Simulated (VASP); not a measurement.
# Zn (Im-3m) in VASP: single point with PBEsol

Aim: the single point of Zn with PBEsol.

All numbers are computed with VASP 6.6.1; they aren't measurements. Logs are shortened: lines on timing, memory, paths and dates and some standing lists are left out, and cuts for length are marked.

**1. The cell of the first run**

The structure is cubic, space group Im-3m (No. 229). The conventional cell has a = 3.106 Å, b = 3.106 Å, c = 3.106 Å, α = 90.00°, β = 90.00°, γ = 90.00°. Zn (site symmetry m-3m) has 14 Zn at 2.69 to 3.11 Å within 3.5 Å.

This isn't the form of Zn at room conditions, which is hcp.

**2. Single point, PBEsol**

Contents of INCAR:

```
  PREC = Accurate
  ENCUT = 500
  EDIFF = 1E-6
  ISMEAR = 1
  SIGMA = 0.05
  LREAL = F
  LASPH = T
  NELM = 120
  ALGO = Normal
  ISIF = 2
  LWAVE = F
  LCHARG = F
  GGA = PS
  NBANDS = 12
  GGA_COMPAT = F
```

Contents of KPOINTS:

```
Automatic mesh
0
Gamma
  22 22 22
```

Contents of POSCAR:

```
Zn
1.0
   -1.5531870578      1.5531870578      1.5531870578
    1.5531870578     -1.5531870578      1.5531870578
    1.5531870578      1.5531870578     -1.5531870578
Zn
1
Direct
    0.0000000000      0.0000000000      0.0000000000
```

Potentials or basis: VASP PAW PBE potentials, release 64 (Zn).

Command:

```
$ cat potpaw_PBE.64/Zn/POTCAR > POTCAR
$ mpirun -np 1 vasp_std > vasp.out
```

OUTCAR:

```text
PREC = Accurate
   ENCUT = 500
   EDIFF = 1E-6
   ISMEAR = 1
   LREAL = F
   LASPH = T
   NELM = 120
   ISIF = 2
   GGA = PS

 ion  position               nearest neighbor table
   1  0.000  0.000  0.000-

  LATTYP: Found a body centered cubic cell.
 ALAT       =     3.1063741156

  Lattice vectors:

 A1 = (  -1.5531870578,   1.5531870578,   1.5531870578)
 A2 = (   1.5531870578,  -1.5531870578,   1.5531870578)
 A3 = (   1.5531870578,   1.5531870578,  -1.5531870578)

Analysis of symmetry for initial positions (statically):
=====================================================================
 Subroutine PRICEL returns:
 Original cell was already a primitive cell.

 Routine SETGRP: Setting up the symmetry group for a
 body centered cubic supercell.

 Subroutine GETGRP returns: Found 48 space group operations
 (whereof 48 operations were pure point group operations)
 out of a pool of 48 trial point group operations.

The static configuration has the point symmetry O_h .

Analysis of symmetry for dynamics (positions and initial velocities):
=====================================================================
 Subroutine PRICEL returns:
 Original cell was already a primitive cell.

 Routine SETGRP: Setting up the symmetry group for a
 body centered cubic supercell.

 Subroutine GETGRP returns: Found 48 space group operations
 (whereof 48 operations were pure point group operations)
 out of a pool of 48 trial point group operations.

The dynamic configuration has the point symmetry O_h .

 Subroutine INISYM returns: Found 48 space group operations
 (whereof 48 operations are pure point group operations),
 and found     1 'primitive' translations

----------------------------------------------------------------------------------------

                                     Primitive cell

  volume of cell :      14.9876

  direct lattice vectors                    reciprocal lattice vectors
    -1.553187058  1.553187058  1.553187058     0.000000000  0.321918727  0.321918727
     1.553187058 -1.553187058  1.553187058     0.321918727  0.000000000  0.321918727
     1.553187058  1.553187058 -1.553187058     0.321918727  0.321918727  0.000000000

  length of vectors
     2.690198898  2.690198898  2.690198898     0.455261829  0.455261829  0.455261829

[... 81 lines left out ...]
   NSW    =      0    number of steps for IOM
   IBRION =     -1    ionic relax: 0-MD 1-quasi-New 2-CG
   NFREE  =      0    steps in history (QN), initial steepest desc. (CG)
   ISIF   =      2    stress and relaxation
   ISYM   =      2    0-nonsym 1-usesym 2-fastsym
   POTIM  = 0.5000    time-step for ionic-motion
   TEBEG  =    0.0;   TEEND  =   0.0 temperature during run
   PSTRESS=    0.0 pullay stress
   NELECT =      12.0000    total number of electrons
   NUPDOWN=      -1.0000    fix difference up-down
   EMIN   =  10.00;   EMAX   =-10.00  energy-range for DOS
   EFERMI =   0.00;   METHOD = LEGACY
   ISMEAR =     1;   SIGMA  =   0.05  broadening in eV -4-tet -1-fermi 0-gaus
   EFERMI_NEDOS =   21; number of points for ismear=-14 and -15
   IALGO  =     38    algorithm
   IMIX   =      4    mixing-type and parameters
     AMIX     =   0.40;   BMIX     =  1.00
     AMIX_MAG =   1.60;   BMIX_MAG =  1.00
  volume/ion in A,a.u.               =      14.99       101.14
  Fermi-wavevector in a.u.,A,eV,Ry     =   1.520168  2.872700 31.441835  2.310910
  Thomas-Fermi vector in A             =   2.629055
   LORBIT       =      0    0 simple, 1 ext, 2 COOP (PROOUT), +10 PAW based schemes
   GGA     = PS    functional components
   LHFCALC =     F    Hartree Fock is set to
   AEXX    =    0.0000 exact exchange contribution
   IVDW    =     0    specifies the selected vdW correction
   LEPSILON=     F    determine dielectric tensor
   LRPA    =     F    only Hartree local field effects (RPA)
 non-spin polarized calculation
 Methfessel and Paxton  Order N= 1 SIGMA  =   0.05
  energy-cutoff  :      500.00
  volume of cell :       14.99
 maximum number of plane-waves:       394
   NGX =  9   NGY =  9   NGZ =  9

 number of electron      12.0000019 magnetization

 Free energy of the ion-electron system (eV)
  ---------------------------------------------------
  ext. energy  EPLUGINS =         0.00000000
  ---------------------------------------------------
  free energy    TOTEN  =        -1.48565953 eV

  energy without entropy =       -1.48567952  energy(sigma->0) =       -1.48566619

 E-fermi :   3.2131     XC(G=0): -11.7901

 val. band max:        3.1930027575   @ k =   0.4091   0.0455   0.0455
 cond. band min:       3.2211678747   @ k =  -0.4091  -0.4091   0.1364
 fundamental gap:      0.0281651171
 Fermi energy:         3.2131205952

 k-point     1 :       0.0000    0.0000    0.0000
  band No.  band energies     occupation
      1      -7.4632      2.00000
      2      -4.6704      2.00000
      3      -4.6704      2.00000
      4      -4.6704      2.00000
      5      -4.1407      2.00000
      6      -4.1407      2.00000
      7      22.5718      0.00000
      8      22.5718      0.00000
      9      22.5718      0.00000
     10      24.1264      0.00000
     11      24.1264      0.00000
     12      24.1264      0.00000
[... 331 lines left out ...]
 k-point    24 :       0.1364    0.0909    0.0000
  band No.  band energies     occupation
      1      -6.2657      2.00000
      2      -4.7508      2.00000
      3      -4.6907      2.00000
      4      -4.3412      2.00000
      5      -4.2229      2.00000
      6      -4.1157      2.00000
      7      14.7792      0.00000
      8      16.1128      0.00000
      9      18.5432      0.00000
     10      22.1638      0.00000
     11      23.1716      0.00000
     12      24.6457      0.00000

 [... further k-points ...]

------------------------ aborting loop because EDIFF is reached ----------------------------------------

  FORCE on cell =-STRESS in cart. coord.  units (eV):
  Direction    XX          YY          ZZ          XY          YZ          ZX
  --------------------------------------------------------------------------------------
  -------------------------------------------------------------------------------------
  Total       -0.2602156     -0.2602156     -0.2602156      0.0000000      0.0000000      0.0000000
  in kB      -27.8171454    -27.8171454    -27.8171454      0.0000000      0.0000000      0.0000000
  external PRESSURE =     -27.8171454 kB  Pullay stress =       0.0000000 kB

 VOLUME and BASIS-vectors are now :
 -----------------------------------------------------------------------------
  energy-cutoff  :      500.00
  volume of cell :       14.99
      direct lattice vectors                 reciprocal lattice vectors
    -1.553187058  1.553187058  1.553187058     0.000000000  0.321918727  0.321918727
     1.553187058 -1.553187058  1.553187058     0.321918727  0.000000000  0.321918727
     1.553187058  1.553187058 -1.553187058     0.321918727  0.321918727  0.000000000

 POSITION                                       TOTAL-FORCE (eV/Angst)
 -----------------------------------------------------------------------------------
      0.00000      0.00000      0.00000        -0.000000     -0.000000     -0.000000
 -----------------------------------------------------------------------------------
    total drift:                                0.000000     -0.000000      0.000000

  FREE ENERGIE OF THE ION-ELECTRON SYSTEM (eV)
  ---------------------------------------------------
  free  energy   TOTEN  =        -1.4856595259 eV

  energy  without entropy=       -1.4856795189  energy(sigma->0) =       -1.48566619
```

stdout:

```text
POSCAR found type information on POSCAR Zn
 POSCAR found :  1 types and       1 ions
 scaLAPACK will be used
 -----------------------------------------------------------------------------
|                                                                             |
|                                                                             |
|     You enforced a specific xc type in the INCAR file but a different       |
|     I HOPE YOU KNOW WHAT YOU ARE DOING!                                     |
|                                                                             |
 -----------------------------------------------------------------------------

 LDA part: xc-table for (Slater+PW92), standard interpolation
 POSCAR, INCAR and KPOINTS ok, starting setup
 FFT: planning ... GRIDC
 FFT: planning ... GRID_SOFT
 FFT: planning ... GRID
 WAVECAR not read
 entering main loop
```

It took 45 s on 1 thread of Intel Xeon 8481C, shared host; peak memory 0.17 GiB.

Results:

```
Free energy            : -1.4857 eV
Pressure               : -2.8 GPa
Band gap on the k mesh : zero (bands 6 and 7 overlap by 5.16 eV)
```

Caveat: the PAW data sets were made with another functional, which shifts forces and pressure a little.

The gap in the log of VASP goes by the Fermi energy; the results here count the filled bands.